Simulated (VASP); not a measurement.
# CuI2 in VASP: a series of runs

The runs below take CuI2 through single point, with PBE.

Program: VASP 6.6.1. These are calculated values, not measurements. Logs are shortened: lines on timing, memory, paths and dates and some standing lists are left out, and cuts for length are marked.

**1. The cell of the first run**

Symmetry: P4/mmm, No. 123, tetragonal system. The conventional cell has a = 5.302 Å, b = 5.302 Å, c = 4.633 Å, α = 90.00°, β = 90.00°, γ = 90.00°. I (site symmetry mmm) has 2 Cu at 2.65 Å within 3.5 Å. Cu (site symmetry 4/mmm) has 4 I at 2.65 Å within 3.5 Å.

**2. Single point, PBE**

INCAR

```
PREC = Accurate
ENCUT = 520
EDIFF = 1E-6
ISMEAR = -1
SIGMA = 0.05
LREAL = False
LASPH = True
NELM = 60
ALGO = Normal
ISIF = 2
LWAVE = False
LCHARG = False
GGA = PE
NBANDS = 20
```

KPOINTS

```
regular mesh
0
Gamma
  5 5 6
```

POSCAR

```
CuI2
1.0
    5.3023782079      0.0000000000      0.0000000000
    0.0000000000      5.3023782079      0.0000000000
    0.0000000000      0.0000000000      4.6332939993
I Cu
2 1
Direct
    0.5000000000      0.0000000000      0.0000000000
    0.0000000000      0.5000000000      0.0000000000
    0.0000000000      0.0000000000      0.0000000000
```

Potentials or basis: VASP PAW PBE potentials, release 64 (I, Cu).

The run is started by

```
$ cat potpaw_PBE.64/I/POTCAR potpaw_PBE.64/Cu/POTCAR > POTCAR
$ mpirun -np 1 vasp_std > vasp.out
```

OUTCAR:

```text
PREC = Accurate
   ENCUT = 520
   EDIFF = 1E-6
   ISMEAR = -1
   LREAL = False
   LASPH = True
   NELM = 60
   ISIF = 2
   GGA = PE

 ion  position               nearest neighbor table
   1  0.500  0.000  0.000-   3 2.65   3 2.65
   2  0.000  0.500  0.000-   3 2.65   3 2.65
   3  0.000  0.000  0.000-   1 2.65   2 2.65   2 2.65   1 2.65

  LATTYP: Found a simple tetragonal cell.
 ALAT       =     5.3023782079
 C/A-ratio  =     0.8738143183

  Lattice vectors:

 A1 = (   5.3023782079,   0.0000000000,   0.0000000000)
 A2 = (   0.0000000000,   5.3023782079,   0.0000000000)
 A3 = (   0.0000000000,   0.0000000000,   4.6332939993)

Analysis of symmetry for initial positions (statically):
=====================================================================
 Subroutine PRICEL returns:
 Original cell was already a primitive cell.

 Routine SETGRP: Setting up the symmetry group for a
 simple tetragonal supercell.

 Subroutine GETGRP returns: Found 16 space group operations
 (whereof 16 operations were pure point group operations)
 out of a pool of 16 trial point group operations.

The static configuration has the point symmetry D_4h.

Analysis of symmetry for dynamics (positions and initial velocities):
=====================================================================
 Subroutine PRICEL returns:
 Original cell was already a primitive cell.

 Routine SETGRP: Setting up the symmetry group for a
 simple tetragonal supercell.

 Subroutine GETGRP returns: Found 16 space group operations
 (whereof 16 operations were pure point group operations)
 out of a pool of 16 trial point group operations.

The dynamic configuration has the point symmetry D_4h.

 Subroutine INISYM returns: Found 16 space group operations
 (whereof 16 operations are pure point group operations),
 and found     1 'primitive' translations

----------------------------------------------------------------------------------------

                                     Primitive cell

  volume of cell :     130.2661

  direct lattice vectors                    reciprocal lattice vectors
     5.302378208  0.000000000  0.000000000     0.188594619  0.000000000  0.000000000
     0.000000000  5.302378208  0.000000000     0.000000000  0.188594619  0.000000000
     0.000000000  0.000000000  4.633293999     0.000000000  0.000000000  0.215829170

  length of vectors
     5.302378208  5.302378208  4.633293999     0.188594619  0.188594619  0.215829170

  position of ions in fractional coordinates (direct lattice)
     0.500000000  0.000000000  0.000000000
     0.000000000  0.500000000  0.000000000
     0.000000000  0.000000000  0.000000000

  ion indices of the primitive-cell ions
   primitive index   ion index
                 1           1
                 2           2
                 3           3

----------------------------------------------------------------------------------------

 KPOINTS: regular mesh

Automatic generation of k-mesh.
 Grid dimensions read from file:
 generate k-points for:    5    5    6

 Generating k-lattice:

  Cartesian coordinates                     Fractional coordinates (reciprocal lattice)
     0.037718924  0.000000000  0.000000000     0.200000000  0.000000000  0.000000000
     0.000000000  0.037718924  0.000000000     0.000000000  0.200000000  0.000000000
     0.000000000  0.000000000  0.035971528     0.000000000  0.000000000  0.166666667

  Length of vectors
     0.037718924  0.037718924  0.035971528

  Shift w.r.t. Gamma in fractional coordinates (k-lattice)
     0.000000000  0.000000000  0.000000000

 Subroutine IBZKPT returns following result:
 ===========================================

 Found     24 irreducible k-points:

 Following reciprocal coordinates:
            Coordinates               Weight
  0.000000  0.000000  0.000000      1.000000
  0.200000  0.000000  0.000000      4.000000
  0.400000  0.000000  0.000000      4.000000
  0.200000  0.200000  0.000000      4.000000
  0.400000  0.200000  0.000000      8.000000
  0.400000  0.400000  0.000000      4.000000
[... 16 lines left out ...]
  0.400000  0.200000  0.500000      8.000000
  0.400000  0.400000  0.500000      4.000000
   k-points           NKPTS =     24   k-points in BZ     NKDIM =     24   number of bands    NBANDS=     20
   number of dos      NEDOS =    301   number of ions     NIONS =      3
   total plane-waves  NPLWV =  57600
   dimension x,y,z NGX =    40 NGY =   40 NGZ =   36
   dimension x,y,z NGXF=    80 NGYF=   80 NGZF=   72
   ions per type =               2   1
   NGX,Y,Z   is equivalent  to a cutoff of  12.54, 12.54, 12.92 a.u.
   NGXF,Y,Z  is equivalent  to a cutoff of  25.08, 25.08, 25.83 a.u.
 SYSTEM =  unknown system
   PREC   = accura    normal or accurate (medium, high low for compatibility)
   ISTART =      0    job   : 0-new  1-cont  2-samecut
   ICHARG =      2    charge: 1-file 2-atom 10-const
   ISPIN  =      1    spin polarized calculation?
   LNONCOLLINEAR =      F non collinear calculations
   LSORBIT =      F    spin-orbit coupling
   LASPH  =      T    aspherical Exc in radial PAW
   ENCUT  =  520.0 eV  38.22 Ry    6.18 a.u.   9.86  9.86  8.61*2*pi/ulx,y,z
   NELM   =     60;   NELMIN=  2; NELMDL= -5     # of ELM steps
   EDIFF  = 0.1E-05   stopping-criterion for ELM
   LREAL  =      F    real-space projection
   EDIFFG = 0.1E-04   stopping-criterion for IOM
   NSW    =      0    number of steps for IOM
   IBRION =     -1    ionic relax: 0-MD 1-quasi-New 2-CG
   NFREE  =      0    steps in history (QN), initial steepest desc. (CG)
   ISIF   =      2    stress and relaxation
   ISYM   =      2    0-nonsym 1-usesym 2-fastsym
   POTIM  = 0.5000    time-step for ionic-motion
   TEBEG  =    0.0;   TEEND  =   0.0 temperature during run
   PSTRESS=    0.0 pullay stress
   NELECT =      25.0000    total number of electrons
   NUPDOWN=      -1.0000    fix difference up-down
   EMIN   =  10.00;   EMAX   =-10.00  energy-range for DOS
   EFERMI =   0.00;   METHOD = LEGACY
   ISMEAR =    -1;   SIGMA  =   0.05  broadening in eV -4-tet -1-fermi 0-gaus
   EFERMI_NEDOS =   21; number of points for ismear=-14 and -15
   IALGO  =     38    algorithm
   IMIX   =      4    mixing-type and parameters
     AMIX     =   0.40;   BMIX     =  1.00
     AMIX_MAG =   1.60;   BMIX_MAG =  1.00
  volume/ion in A,a.u.               =      43.42       293.03
  Fermi-wavevector in a.u.,A,eV,Ry     =   0.944302  1.784473 12.132410  0.891707
  Thomas-Fermi vector in A             =   2.072094
   LORBIT       =      0    0 simple, 1 ext, 2 COOP (PROOUT), +10 PAW based schemes
   GGA     = PE    functional components
   LHFCALC =     F    Hartree Fock is set to
   AEXX    =    0.0000 exact exchange contribution
   IVDW    =     0    specifies the selected vdW correction
   LEPSILON=     F    determine dielectric tensor
   LRPA    =     F    only Hartree local field effects (RPA)
 non-spin polarized calculation
  energy-cutoff  :      520.00
  volume of cell :      130.27
 maximum number of plane-waves:      3529
 NGX is ok and might be reduce to    40
   NGX = 19   NGY = 19   NGZ = 17

 number of electron      25.0000015 magnetization

 Free energy of the ion-electron system (eV)
  ---------------------------------------------------
  ext. energy  EPLUGINS =         0.00000000
  ---------------------------------------------------
  free energy    TOTEN  =        -6.49817525 eV

  energy without entropy =       -6.46668959  energy(sigma->0) =       -6.48243242

 E-fermi :   0.8582     XC(G=0):  -7.1616

 val. band max:        0.8550440077   @ k =   0.2000   0.2000   0.1667
 cond. band min:       0.8852503664   @ k =   0.2000   0.2000   0.3333
 fundamental gap:      0.0302063587
 Fermi energy:         0.8582263181

 k-point     1 :       0.0000    0.0000    0.0000
  band No.  band energies     occupation
      1     -11.6799      2.00000
      2     -10.6241      2.00000
      3      -2.5880      2.00000
      4      -2.5880      2.00000
      5      -1.2037      2.00000
      6      -1.0142      2.00000
[... 12 lines left out ...]
     19       9.3780      0.00000
     20       9.7250      0.00000

 k-point     2 :       0.2000    0.0000    0.0000
  band No.  band energies     occupation
      1     -11.5796      2.00000
      2     -10.7194      2.00000
      3      -2.9379      2.00000
      4      -2.4692      2.00000
      5      -1.3090      2.00000
      6      -1.0951      2.00000
[... 12 lines left out ...]
     19       8.6564      0.00000
     20       9.8934      0.00000

 k-point     3 :       0.4000    0.0000    0.0000
  band No.  band energies     occupation
      1     -11.3187      2.00000
      2     -10.9735      2.00000
      3      -3.3490      2.00000
      4      -2.1684      2.00000
      5      -1.6029      2.00000
      6      -1.2476      2.00000
[... 12 lines left out ...]
     19       9.4446      0.00000
     20       9.8006      0.00000

 k-point     4 :       0.2000    0.2000    0.0000
  band No.  band energies     occupation
      1     -11.4895      2.00000
      2     -10.7871      2.00000
      3      -3.3292      2.00000
      4      -2.4661      2.00000
      5      -1.6661      2.00000
      6      -1.1248      2.00000
[... 12 lines left out ...]
     19       9.2118      0.00000
     20      10.1173      0.00000

 k-point     5 :       0.4000    0.2000    0.0000
  band No.  band energies     occupation
      1     -11.2603      2.00000
      2     -10.9809      2.00000
      3      -3.7991      2.00000
      4      -2.4128      2.00000
      5      -2.0993      2.00000
      6      -1.2442      2.00000
[... 12 lines left out ...]
     19       8.6563      0.00000
     20       9.6230      0.00000
[... 353 lines left out ...]
      6      -1.5690      2.00000
[... 12 lines left out ...]
     19       9.1679      0.00000
     20       9.8136      0.00000

 k-point    22 :       0.2000    0.2000    0.5000
  band No.  band energies     occupation
      1     -11.4228      2.00000
      2     -10.7306      2.00000
      3      -3.2234      2.00000
      4      -2.4149      2.00000
      5      -1.6432      2.00000
      6      -1.6215      2.00000
[... 12 lines left out ...]
     19       9.5984      0.00000
     20      10.1599      0.00000

 k-point    23 :       0.4000    0.2000    0.5000
  band No.  band energies     occupation
      1     -11.1965      2.00000
      2     -10.9209      2.00000
      3      -3.6960      2.00000
      4      -2.3761      2.00000
      5      -2.0260      2.00000
      6      -1.5956      2.00000
[... 12 lines left out ...]
     19       9.0279      0.00000
     20      10.0243      0.00000

 k-point    24 :       0.4000    0.4000    0.5000
  band No.  band energies     occupation
      1     -11.0693      2.00000
      2     -10.9638      2.00000
      3      -4.2891      2.00000
      4      -2.4875      2.00000
      5      -2.4598      2.00000
      6      -1.5726      2.00000
[... 12 lines left out ...]
     19      10.0345      0.00000
     20      10.3512      0.00000

------------------------ aborting loop because EDIFF is reached ----------------------------------------

  FORCE on cell =-STRESS in cart. coord.  units (eV):
  Direction    XX          YY          ZZ          XY          YZ          ZX
  --------------------------------------------------------------------------------------
  -------------------------------------------------------------------------------------
  Total       -0.8423111     -0.8423111      0.2795142      0.0000000     -0.0000000      0.0000000
  in kB      -10.3598115    -10.3598115      3.4378203      0.0000000     -0.0000000      0.0000000
  external PRESSURE =      -5.7606009 kB  Pullay stress =       0.0000000 kB

 VOLUME and BASIS-vectors are now :
 -----------------------------------------------------------------------------
  energy-cutoff  :      520.00
  volume of cell :      130.27
      direct lattice vectors                 reciprocal lattice vectors
     5.302378208  0.000000000  0.000000000     0.188594619  0.000000000  0.000000000
     0.000000000  5.302378208  0.000000000     0.000000000  0.188594619  0.000000000
     0.000000000  0.000000000  4.633293999     0.000000000  0.000000000  0.215829170

 POSITION                                       TOTAL-FORCE (eV/Angst)
 -----------------------------------------------------------------------------------
      2.65119      0.00000      0.00000         0.000000      0.000000      0.000000
      0.00000      2.65119      0.00000         0.000000      0.000000      0.000000
      0.00000      0.00000      0.00000         0.000000      0.000000      0.000000
 -----------------------------------------------------------------------------------
    total drift:                               -0.000000     -0.000000     -0.000000

  FREE ENERGIE OF THE ION-ELECTRON SYSTEM (eV)
  ---------------------------------------------------
  free  energy   TOTEN  =        -6.4981752517 eV

  energy  without entropy=       -6.4666895936  energy(sigma->0) =       -6.48243242
```

Run time: 44 s. Hardware: 1 thread of Intel Xeon 6975P-C (Granite Rapids), shared host; peak memory 0.25 GiB.

Results:

```yaml
Free_energy: -6.4982 eV
Pressure: -0.6 GPa
```

Levels at points of the mesh, in eV from the Fermi level:
| k point | band 9 | band 10 | band 11 | band 12 | band 13 | band 14 | band 15 | band 16 | band 17 | band 18 |
| --- | --- | --- | --- | --- | --- | --- | --- | --- | --- | --- |
| (0.00, 0.00, 0.00) | -1.67 | -1.56 | -0.48 | -0.48 | -0.41 | 0.83 | 4.63 | 6.46 | 7.04 | 7.92 |
| (0.00, 0.00, 0.50) | -1.78 | -1.59 | -1.09 | -0.41 | -0.41 | 1.27 | 5.65 | 6.41 | 6.54 | 6.54 |

Caveat: spin-orbit coupling is left out, which moves the levels of the heavy elements; this functional lacks dispersion, which binds the layers, so the pressure and a relaxed spacing across them are unreliable; an odd number of electrons without spin polarisation forces a metal; a magnetic or distorted state may lie lower; semilocal functionals often make such compounds metallic where correlation or magnetic order opens a gap, which also shifts bond lengths.

(Part 1 of 2 ends here.)
